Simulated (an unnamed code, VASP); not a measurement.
**Cs: VASP beside the unnamed code**

```xyz
3
Lattice="9.3149 0.0000 0.0000 -4.6575 8.0670 0.0000 0.0000 0.0000 5.7105" Properties=species:S:1:pos:R:3 pbc="T T T"
Cs    0.0000    0.0000    0.0000
Cs    0.0000    5.3780    2.8552
Cs    4.6575    2.6890    2.8552
```

Alike in both runs: task relaxation of cell and atoms; functional PBE; k mesh 6 × 6 × 8; occupations gaussian, width 0.1 eV; no spin polarisation.

```csv
,VASP,unnamed code
version,VASP 6.6.1,unnamed code
potentials or method,"VASP PAW PBE potentials, release 64 (Cs_sv), cutoff 500 eV","scalar-relativistic, plane waves, PAW"
valence electrons in the cell,27,27
```

```tsv
	VASP	unnamed code	unnamed code less VASP
gap on the k mesh at the Fermi level, each at its own relaxed structure (eV)	none	none	-
relaxed volume (Å³/atom)	117.47	117.88	+0.410
relaxed length of the cell vector where the two differ most in proportion (Å)	5.257	5.274	+0.0171
```

A gap of «none» marks a metal or a gap that the smearing closes.

Neither program's run includes spin-orbit coupling. Noted on VASP's run: the volume moved by over 15 %.
